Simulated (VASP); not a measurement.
# PbF2 (Fm-3m) in VASP: further runs, part 2 of 2

VASP 6.6.1.

## 5. Dielectric tensor, PBE

INCAR

```
SYSTEM = PbF2
ALGO     = Normal         ! electronic algorithm
EDIFF    = 1E-8           ! SCF threshold, eV
ENCUT    = 520            ! plane-wave cutoff, eV
GGA      = PE             ! functional
GGA_COMPAT= .False.      
ISIF     = 2              ! what is computed and relaxed
ISMEAR   = 0              ! smearing method
LASPH    = .True.         ! aspherical terms in the spheres
LCHARG   = .False.        ! write CHGCAR
LEPSILON = .True.         ! dielectric tensor by DFPT
LREAL    = .False.        ! projectors in reciprocal space
LWAVE    = .False.        ! write WAVECAR
NELM     = 120            ! most SCF steps
PREC     = Accurate       ! precision mode
SIGMA    = 0.01           ! smearing width, eV
```

KPOINTS

```
k-points
0
Gamma
  8 8 8
  0 0 0
```

POSCAR

```
PbF2
1.0
    0.0000000000      2.9636600000      2.9636600000
    2.9636600000      0.0000000000      2.9636600000
    2.9636600000      2.9636600000      0.0000000000
Pb F
1 2
Direct
    0.0000000000      0.0000000000      0.0000000000
    0.7500000000      0.7500000000      0.7500000000
    0.2500000000      0.2500000000      0.2500000000
```

Potentials or basis: VASP PAW PBE potentials, release 64 (Pb_d, F).

On the command line:

```
> cat potpaw_PBE.64/Pb_d/POTCAR potpaw_PBE.64/F/POTCAR > POTCAR
> mpirun -np 1 vasp_std > vasp.out
```

OUTCAR:

```text
SYSTEM = PbF2
   EDIFF = 1E-8
   ENCUT = 520
   GGA = PE
   ISIF = 2
   ISMEAR = 0
   LASPH = .True.
   LEPSILON = .True.
   LREAL = .False.
   NELM = 120
   PREC = Accurate

 ion  position               nearest neighbor table
   1  0.000  0.000  0.000-   2 2.57   2 2.57   2 2.57   3 2.57   3 2.57   3 2.57   3 2.57   2 2.57

   2  0.750  0.750  0.750-   1 2.57   1 2.57   1 2.57   1 2.57
   3  0.250  0.250  0.250-   1 2.57   1 2.57   1 2.57   1 2.57

  LATTYP: Found a face centered cubic cell.
 ALAT       =     5.9273200000

  Lattice vectors:

 A1 = (   0.0000000000,   2.9636600000,   2.9636600000)
 A2 = (   2.9636600000,   0.0000000000,   2.9636600000)
 A3 = (   2.9636600000,   2.9636600000,   0.0000000000)

Analysis of symmetry for initial positions (statically):
=====================================================================
 Subroutine PRICEL returns:
 Original cell was already a primitive cell.

 Routine SETGRP: Setting up the symmetry group for a
 face centered cubic supercell.

 Subroutine GETGRP returns: Found 48 space group operations
 (whereof 48 operations were pure point group operations)
 out of a pool of 48 trial point group operations.

The static configuration has the point symmetry O_h .

Analysis of symmetry for dynamics (positions and initial velocities):
=====================================================================
 Subroutine PRICEL returns:
 Original cell was already a primitive cell.

 Routine SETGRP: Setting up the symmetry group for a
 face centered cubic supercell.

 Subroutine GETGRP returns: Found 48 space group operations
 (whereof 48 operations were pure point group operations)
 out of a pool of 48 trial point group operations.

The dynamic configuration has the point symmetry O_h .

 Subroutine INISYM returns: Found 48 space group operations
 (whereof 48 operations are pure point group operations),
 and found     1 'primitive' translations

----------------------------------------------------------------------------------------

                                     Primitive cell

  volume of cell :      52.0613

  direct lattice vectors                    reciprocal lattice vectors
     0.000000000  2.963660000  2.963660000    -0.168710311  0.168710311  0.168710311
     2.963660000  0.000000000  2.963660000     0.168710311 -0.168710311  0.168710311
     2.963660000  2.963660000  0.000000000     0.168710311  0.168710311 -0.168710311

  length of vectors
     4.191248166  4.191248166  4.191248166     0.292214830  0.292214830  0.292214830

  position of ions in fractional coordinates (direct lattice)
     0.000000000  0.000000000  0.000000000
     0.750000000  0.750000000  0.750000000
     0.250000000  0.250000000  0.250000000
[... 131 lines left out ...]
      3     -12.5480      2.00000
      4     -12.5480      2.00000
      5     -12.5480      2.00000
      6     -12.4913      2.00000
[... 481 lines left out ...]
      5     -12.4675      2.00000
      6     -12.4371      2.00000
[... 10 lines left out ...]
     17       9.6254      0.00000
     18      12.8372      0.00000

 [... further k-points ...]

  FORCE on cell =-STRESS in cart. coord.  units (eV):
  Direction    XX          YY          ZZ          XY          YZ          ZX
  --------------------------------------------------------------------------------------
  -------------------------------------------------------------------------------------
  Total        0.8059122      0.8059122      0.8059122     -0.0000000     -0.0000000      0.0000000
  in kB       24.8018002     24.8018002     24.8018002     -0.0000000     -0.0000000      0.0000000
  external PRESSURE =      24.8018002 kB  Pullay stress =       0.0000000 kB

 VOLUME and BASIS-vectors are now :
 -----------------------------------------------------------------------------
  energy-cutoff  :      520.00
  volume of cell :       52.06
      direct lattice vectors                 reciprocal lattice vectors
     0.000000000  2.963660000  2.963660000    -0.168710311  0.168710311  0.168710311
     2.963660000  0.000000000  2.963660000     0.168710311 -0.168710311  0.168710311
     2.963660000  2.963660000  0.000000000     0.168710311  0.168710311 -0.168710311

 POSITION                                       TOTAL-FORCE (eV/Angst)
 -----------------------------------------------------------------------------------
      0.00000      0.00000      0.00000        -0.000000     -0.000000     -0.000000
      4.44549      4.44549      4.44549        -0.000000     -0.000000     -0.000000
      1.48183      1.48183      1.48183         0.000000      0.000000      0.000000
 -----------------------------------------------------------------------------------
    total drift:                                0.000000     -0.000000      0.000000

  FREE ENERGIE OF THE ION-ELECTRON SYSTEM (eV)
  ---------------------------------------------------
  free  energy   TOTEN  =       -14.3339859940 eV

  energy  without entropy=      -14.3339859940  energy(sigma->0) =      -14.33398599

 HEAD OF MICROSCOPIC STATIC DIELECTRIC TENSOR (INDEPENDENT PARTICLE, excluding Hartree and local field effects)
 ------------------------------------------------------
           3.656317     0.000000     0.000000
           0.000000     3.656317    -0.000000
           0.000000     0.000000     3.656317
 ------------------------------------------------------

 Free energy of the ion-electron system (eV)
  ---------------------------------------------------
  ---------------------------------------------------
  free energy    TOTEN  =        -0.36429384 eV

  energy without entropy =       -0.36429384

------------------------ aborting loop because EDIFF is reached ----------------------------------------

--------------------------------------- Ionic step        2  -------------------------------------------

------------------------ aborting loop because EDIFF is reached ----------------------------------------

--------------------------------------- Ionic step        3  -------------------------------------------

 Free energy of the ion-electron system (eV)
  ---------------------------------------------------
  ---------------------------------------------------
  free energy    TOTEN  =        -0.36429387 eV

  energy without entropy =       -0.36429387

------------------------ aborting loop because EDIFF is reached ----------------------------------------

 PIEZOELECTRIC TENSOR FIELD DIRECTION 3  (e Angst)
 -----------------------------------------------------------------------------
     0.00053  0.00000  0.00000           ( -0.00002  0.00000  0.00000)
     0.00000  0.00053  0.00000           (  0.00000 -0.00002 -0.00000)
     0.00000 -0.00000 -0.00124           (  0.00000 -0.00000 -0.00002)

 PIEZOELECTRIC TENSOR FIELD DIRECTION 3  (C/m^2)
 -----------------------------------------------------------------------------
     0.00016  0.00000  0.00000
     0.00000  0.00016  0.00000
     0.00000 -0.00000 -0.00038

 MACROSCOPIC STATIC DIELECTRIC TENSOR (including local field effects in DFT)
 ------------------------------------------------------
           3.321117     0.000000     0.000000
           0.000000     3.321117    -0.000000
           0.000000    -0.000000     3.321117
 ------------------------------------------------------

 PIEZOELECTRIC TENSOR (including local field effects)  for field in x, y, z        (e  Angst)
          XX          YY          ZZ          XY          YZ          ZX
  --------------------------------------------------------------------------------
  x     0.00000     0.00000     0.00000     0.00000     0.00000     0.00000
  y     0.00000     0.00000     0.00000     0.00000     0.00000     0.00000
  z     0.00000     0.00000     0.00000     0.00000     0.00000     0.00000

 PIEZOELECTRIC TENSOR (including local field effects)  for field in x, y, z        (C/m^2)
          XX          YY          ZZ          XY          YZ          ZX
  --------------------------------------------------------------------------------
  x     0.00000     0.00000     0.00000     0.00000     0.00000     0.00000
  y     0.00000     0.00000     0.00000     0.00000     0.00000     0.00000
  z     0.00000     0.00000     0.00000     0.00000     0.00000     0.00000

 BORN EFFECTIVE CHARGES (including local field effects) (in |e|, cummulative output)
 ---------------------------------------------------------------------------------
 ion    1
    1     3.19225     0.00000     0.00000
    2     0.00000     3.19225     0.00000
    3     0.00000     0.00000     3.19225
 ion    2
    1    -1.59612     0.00000     0.00000
    2     0.00000    -1.59612     0.00000
    3     0.00000     0.00000    -1.59612
 ion    3
    1    -1.59612     0.00000     0.00000
    2     0.00000    -1.59612     0.00000
    3     0.00000     0.00000    -1.59612
```

Wall time 11 min (1 thread of Oxide Virtual Turin-like, shared host); peak memory 0.27 GiB.

What came out:

```
Band gap on the k mesh                  : 4.42 eV (least direct gap 4.56 eV)
Electronic dielectric tensor (diagonal) : 3.32
Born charges (mean of the diagonal)     : Pb +3.19; F -1.60 e
```

Electronic dielectric tensor:
```
3.32 0.00 0.00
0.00 3.32 0.00
0.00 0.00 3.32
```

Born effective charge tensors (e):
atom 1, Pb
```
3.19 0.00 0.00
0.00 3.19 0.00
0.00 0.00 3.19
```
atom 2, F
```
-1.60  0.00  0.00
 0.00 -1.60  0.00
 0.00  0.00 -1.60
```
atom 3, F
```
-1.60  0.00  0.00
 0.00 -1.60  0.00
 0.00  0.00 -1.60
```

Caveat: spin-orbit coupling is left out, which moves the levels of the heavy elements. A k mesh can miss the band edges.

## 6. Elastic constants, PBE

INCAR

```
SYSTEM = PbF2
PREC     = Accurate       ! precision mode
ENCUT    = 600            ! plane-wave cutoff, eV
EDIFF    = 1E-8           ! SCF threshold, eV
ISMEAR   = 0              ! smearing method
SIGMA    = 0.01           ! smearing width, eV
LREAL    = .False.        ! projectors in reciprocal space
LASPH    = .True.         ! aspherical terms in the spheres
NELM     = 120            ! most SCF steps
ALGO     = Normal         ! electronic algorithm
ISIF     = 3              ! what is computed and relaxed
LWAVE    = .False.        ! write WAVECAR
LCHARG   = .True.         ! write CHGCAR
GGA      = PE             ! functional
NBANDS   = 21             ! bands
IBRION   = 6              ! ionic algorithm
NFREE    = 2            
POTIM    = 0.015          ! step
NSW      = 1              ! ionic steps
GGA_COMPAT= .False.
```

KPOINTS

```
regular mesh
0
Gamma
  6 6 6
  0 0 0
```

POSCAR is that of step 5.

Potentials or basis: VASP PAW PBE potentials, release 64 (Pb_d, F).

On the command line:

```
> cat potpaw_PBE.64/Pb_d/POTCAR potpaw_PBE.64/F/POTCAR > POTCAR
> mpirun -np 1 vasp_std > vasp.out
```

Wall time 22 min (1 thread of Oxide Virtual Turin-like, shared host); peak memory 0.27 GiB.

Results (log left out):

* Elastic constants C11, C12, C44: 113, 61, 22 GPa
* Voigt bulk modulus: 78 GPa
* Highest phonon frequency at Γ, LO-TO splitting left out: 253 cm⁻¹

Phonon frequencies in cm⁻¹ (negative: imaginary):
```csv
q point,frequencies
"(0.000, 0.000, 0.000)",0 0 0 118 118 118 253 253 253
```

Elastic tensor in Voigt notation (GPa, in the Cartesian axes of the cell as first typed):
```
113  61  61   0   0   0
 61 113  61   0   0   0
 61  61 113   0   0   0
  0   0   0  22   0   0
  0   0   0   0  22   0
  0   0   0   0   0  22
```

Clamped-ion elastic tensor (GPa):
```
113  61  61   0   0   0
 61 113  61   0   0   0
 61  61 113   0   0   0
  0   0   0  34   0   0
  0   0   0   0  34   0
  0   0   0   0   0  34
```

Note on the elastic constants: the cell is under a pressure of 2.4 GPa, the mean of the first three numbers on the first "in kB" line of OUTCAR. That line isn't among those quoted here. VASP's IBRION = 6 tables leave the pressure out of the nine constants of the upper-left block (C11, C12, …, C33). This is a convention, and it matters only for a stressed cell: the moduli and the test of stability need the slopes of stress against strain, which include it. So 2.4 GPa was added to those nine, and the others, such as C44, are unchanged. That makes C11 113 GPa in place of 110, and the Voigt bulk modulus 78 GPa in place of 76.

Caveat: the cell is under stress, which shifts elastic constants; spin-orbit coupling is left out, which moves the levels of the heavy elements.

## 7. The runs side by side

| task | level | potentials or basis | k mesh | cutoff (eV) | ions in elastic constants | gap on the mesh (eV) |
| --- | --- | --- | --- | --- | --- | --- |
| vibrations by perturbation theory | PBE | VASP PAW PBE potentials, release 64 (Pb_d, F) | 6 × 6 × 6 | 600 | - | - |
| vibrations by perturbation theory | PBEsol | VASP PAW PBE potentials, release 64 (Pb_d, F) | 6 × 6 × 6 | 600 | - | - |
| dielectric tensor | LDA | VASP PAW LDA potentials, release 64 (Pb_d, F) | 8 × 8 × 8 | 520 | - | 4.22 |
| dielectric tensor | PBE | VASP PAW PBE potentials, release 64 (Pb_d, F) | 8 × 8 × 8 | 520 | - | 4.42 |
| elastic constants | PBE | VASP PAW PBE potentials, release 64 (Pb_d, F) | 6 × 6 × 6 | 600 | relaxed | - |

Alike in all rows: no spin polarisation; cell as given; smearing gaussian 0.01 eV.

Caveats: spin-orbit coupling is left out, which moves the levels of the heavy elements; the cell stands under pressure or tension, which shifts response properties (at least some runs); the PAW data sets were made with another functional, which shifts forces and pressure a little (at least some runs); the cell is under stress, which shifts elastic constants (at least some runs).

Absolute energies hang on the potentials; compare differences alone.
